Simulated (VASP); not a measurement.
# BaO (Fm-3m) in VASP: single point with PBE

Aim: the single point of BaO with PBE.

Everything below comes from runs of VASP 6.6.1. Logs are shortened: lines on timing, memory, paths and dates and some standing lists are left out, and cuts for length are marked.

## 1. The cell of the first run

Symmetry: Fm-3m, No. 225, cubic system. The conventional cell has a = 5.500 Å, b = 5.500 Å, c = 5.500 Å, α = 90.00°, β = 90.00°, γ = 90.00°. Within 3.6 Å of Ba (site symmetry m-3m) lie 6 O at 2.75 Å. Within 3.6 Å of O (site symmetry m-3m) lie 6 Ba at 2.75 Å.

## 2. Single point, PBE

INCAR reads:

```
SYSTEM = BaO
  PREC = Accurate
  ENCUT = 600
  EDIFF = 1E-6
  ISMEAR = 0
  SIGMA = 0.01
  LREAL = .FALSE.
  LASPH = .TRUE.
  NELM = 120
  ALGO = Normal
  ISIF = 2
  LWAVE = .FALSE.
  LCHARG = .FALSE.
  GGA = PE
  NBANDS = 15
  GGA_COMPAT = .FALSE.
```

KPOINTS reads:

```
Automatic mesh
0
G
  5 5 5
  0 0 0
```

POSCAR reads:

```
BaO
1.0
    0.0000000000      2.7500000000      2.7500000000
    2.7500000000      0.0000000000      2.7500000000
    2.7500000000      2.7500000000      0.0000000000
Ba O
1 1
Direct
    0.0000000000      0.0000000000      0.0000000000
    0.5000000000      0.5000000000      0.5000000000
```

Potentials or basis: VASP PAW PBE potentials, release 64 (Ba_sv, O).

Launch:

```
> cat potpaw_PBE.64/Ba_sv/POTCAR potpaw_PBE.64/O/POTCAR > POTCAR
> mpirun -np 1 vasp_std > vasp.out
```

OUTCAR:

```text
SYSTEM = BaO
   PREC = Accurate
   ENCUT = 600
   EDIFF = 1E-6
   ISMEAR = 0
   LREAL = .FALSE.
   LASPH = .TRUE.
   NELM = 120
   ISIF = 2
   GGA = PE

 ion  position               nearest neighbor table
   1  0.000  0.000  0.000-   2 2.75   2 2.75   2 2.75   2 2.75   2 2.75   2 2.75
   2  0.500  0.500  0.500-   1 2.75   1 2.75   1 2.75   1 2.75   1 2.75   1 2.75

  LATTYP: Found a face centered cubic cell.
 ALAT       =     5.5000000000

  Lattice vectors:

 A1 = (   0.0000000000,   2.7500000000,   2.7500000000)
 A2 = (   2.7500000000,   0.0000000000,   2.7500000000)
 A3 = (   2.7500000000,   2.7500000000,   0.0000000000)

Analysis of symmetry for initial positions (statically):
=====================================================================
 Subroutine PRICEL returns:
 Original cell was already a primitive cell.

 Routine SETGRP: Setting up the symmetry group for a
 face centered cubic supercell.

 Subroutine GETGRP returns: Found 48 space group operations
 (whereof 48 operations were pure point group operations)
 out of a pool of 48 trial point group operations.

The static configuration has the point symmetry O_h .

Analysis of symmetry for dynamics (positions and initial velocities):
=====================================================================
 Subroutine PRICEL returns:
 Original cell was already a primitive cell.

 Routine SETGRP: Setting up the symmetry group for a
 face centered cubic supercell.

 Subroutine GETGRP returns: Found 48 space group operations
 (whereof 48 operations were pure point group operations)
 out of a pool of 48 trial point group operations.

The dynamic configuration has the point symmetry O_h .

 Subroutine INISYM returns: Found 48 space group operations
 (whereof 48 operations are pure point group operations),
 and found     1 'primitive' translations

----------------------------------------------------------------------------------------

                                     Primitive cell

  volume of cell :      41.5938

  direct lattice vectors                    reciprocal lattice vectors
     0.000000000  2.750000000  2.750000000    -0.181818182  0.181818182  0.181818182
     2.750000000  0.000000000  2.750000000     0.181818182 -0.181818182  0.181818182
     2.750000000  2.750000000  0.000000000     0.181818182  0.181818182 -0.181818182

  length of vectors
     3.889087297  3.889087297  3.889087297     0.314918329  0.314918329  0.314918329

  position of ions in fractional coordinates (direct lattice)
     0.000000000  0.000000000  0.000000000
     0.500000000  0.500000000  0.500000000
[... 73 lines left out ...]
   NELECT =      16.0000    total number of electrons
   NUPDOWN=      -1.0000    fix difference up-down
   EMIN   =  10.00;   EMAX   =-10.00  energy-range for DOS
   EFERMI =   0.00;   METHOD = LEGACY
   ISMEAR =     0;   SIGMA  =   0.01  broadening in eV -4-tet -1-fermi 0-gaus
   EFERMI_NEDOS =   21; number of points for ismear=-14 and -15
   IALGO  =     38    algorithm
   IMIX   =      4    mixing-type and parameters
     AMIX     =   0.40;   BMIX     =  1.00
     AMIX_MAG =   1.60;   BMIX_MAG =  1.00
  volume/ion in A,a.u.               =      20.80       140.34
  Fermi-wavevector in a.u.,A,eV,Ry     =   1.190617  2.249940 19.287200  1.417569
  Thomas-Fermi vector in A             =   2.326698
   LORBIT       =      0    0 simple, 1 ext, 2 COOP (PROOUT), +10 PAW based schemes
   GGA     = PE    functional components
   LHFCALC =     F    Hartree Fock is set to
   AEXX    =    0.0000 exact exchange contribution
   IVDW    =     0    specifies the selected vdW correction
   LEPSILON=     F    determine dielectric tensor
   LRPA    =     F    only Hartree local field effects (RPA)
 non-spin polarized calculation
 Gauss-broadening in eV      SIGMA  =   0.01
  energy-cutoff  :      600.00
  volume of cell :       41.59
 maximum number of plane-waves:      1411
   NGX = 15   NGY = 15   NGZ = 15

 number of electron      15.9999997 magnetization

 Free energy of the ion-electron system (eV)
  ---------------------------------------------------
  ext. energy  EPLUGINS =         0.00000000
  ---------------------------------------------------
  free energy    TOTEN  =       -11.77165417 eV

  energy without entropy =      -11.77165417  energy(sigma->0) =      -11.77165417

 E-fermi :   1.9903     XC(G=0):  -9.7177

 val. band max:        1.9271314677   @ k =  -0.4000   0.4000   0.0000
 cond. band min:       4.0989371910   @ k =   0.4000   0.4000   0.0000
 fundamental gap:      2.1718057233
 Fermi energy:         1.9903185497

 k-point     1 :       0.0000    0.0000    0.0000
  band No.  band energies     occupation
      1     -23.8906      2.00000
      2     -13.0532      2.00000
      3      -8.3596      2.00000
      4      -8.3596      2.00000
      5      -8.3596      2.00000
      6       1.6303      2.00000
      7       1.6303      2.00000
      8       1.6303      2.00000
      9       5.6634      0.00000
     10       6.6954      0.00000
     11       6.6954      0.00000
     12       6.6954      0.00000
     13       9.0154      0.00000
     14       9.0154      0.00000
[... 149 lines left out ...]
      2     -13.5102      2.00000
      3      -9.3512      2.00000
      4      -9.2710      2.00000
      5      -8.4747      2.00000
      6       0.6514      2.00000
      7       1.4126      2.00000
      8       1.7264      2.00000
      9       5.8964      0.00000
     10       7.7368      0.00000
     11       9.1583      0.00000
     12      10.9875      0.00000
     13      11.7364      0.00000
     14      13.9423      0.00000
     15      15.0591      0.00000

------------------------ aborting loop because EDIFF is reached ----------------------------------------

  FORCE on cell =-STRESS in cart. coord.  units (eV):
  Direction    XX          YY          ZZ          XY          YZ          ZX
  --------------------------------------------------------------------------------------
  -------------------------------------------------------------------------------------
  Total        1.2490295      1.2490295      1.2490295     -0.0000000      0.0000000     -0.0000000
  in kB       48.1121984     48.1121984     48.1121984     -0.0000000      0.0000000     -0.0000000
  external PRESSURE =      48.1121984 kB  Pullay stress =       0.0000000 kB

 VOLUME and BASIS-vectors are now :
 -----------------------------------------------------------------------------
  energy-cutoff  :      600.00
  volume of cell :       41.59
      direct lattice vectors                 reciprocal lattice vectors
     0.000000000  2.750000000  2.750000000    -0.181818182  0.181818182  0.181818182
     2.750000000  0.000000000  2.750000000     0.181818182 -0.181818182  0.181818182
     2.750000000  2.750000000  0.000000000     0.181818182  0.181818182 -0.181818182

 POSITION                                       TOTAL-FORCE (eV/Angst)
 -----------------------------------------------------------------------------------
      0.00000      0.00000      0.00000         0.000000     -0.000000     -0.000000
      2.75000      2.75000      2.75000        -0.000000      0.000000      0.000000
 -----------------------------------------------------------------------------------
    total drift:                                0.000000     -0.000000      0.000000

  FREE ENERGIE OF THE ION-ELECTRON SYSTEM (eV)
  ---------------------------------------------------
  free  energy   TOTEN  =       -11.7716541685 eV

  energy  without entropy=      -11.7716541685  energy(sigma->0) =      -11.77165417
```

OSZICAR:

```text
N       E                     dE             d eps       ncg     rms          rms(c)
DAV:   1     0.842389770540E+02    0.84239E+02   -0.83603E+03   300   0.109E+03
DAV:   2    -0.103274623771E+02   -0.94566E+02   -0.81359E+02   405   0.219E+02
DAV:   3    -0.143436005281E+02   -0.40161E+01   -0.39936E+01   372   0.439E+01
DAV:   4    -0.143986031743E+02   -0.55003E-01   -0.54974E-01   370   0.531E+00
DAV:   5    -0.143997109628E+02   -0.11078E-02   -0.11078E-02   363   0.630E-01    0.966E+00
DAV:   6    -0.120125684032E+02    0.23871E+01   -0.86755E+00   321   0.222E+01    0.628E+00
DAV:   7    -0.117942334239E+02    0.21833E+00   -0.62180E-01   314   0.619E+00    0.231E+00
DAV:   8    -0.117701756331E+02    0.24058E-01   -0.10093E-01   384   0.324E+00    0.502E-01
DAV:   9    -0.117704553843E+02   -0.27975E-03   -0.87379E-03   356   0.894E-01    0.161E-01
DAV:  10    -0.117716682859E+02   -0.12129E-02   -0.25771E-03   349   0.408E-01    0.496E-02
DAV:  11    -0.117716453359E+02    0.22950E-04   -0.17417E-04   356   0.112E-01    0.239E-02
DAV:  12    -0.117716547838E+02   -0.94479E-05   -0.23208E-05   328   0.443E-02    0.469E-03
DAV:  13    -0.117716541685E+02    0.61522E-06   -0.18612E-06   360   0.124E-02
   1 F= -.11771654E+02 E0= -.11771654E+02  d E =-.247755E-20
```

It took 4.8 s on 1 thread of Intel Xeon 6975P-C (Granite Rapids), shared host; peak memory 0.17 GiB.

What came out:

```
Free energy            : -11.7717 eV
Pressure               : 4.8 GPa
Band gap on the k mesh : 2.17 eV, indirect (least direct gap 2.31 eV)
```

Caveat: spin-orbit coupling is left out, which moves the levels of the heavy elements. A k mesh can miss the band edges.
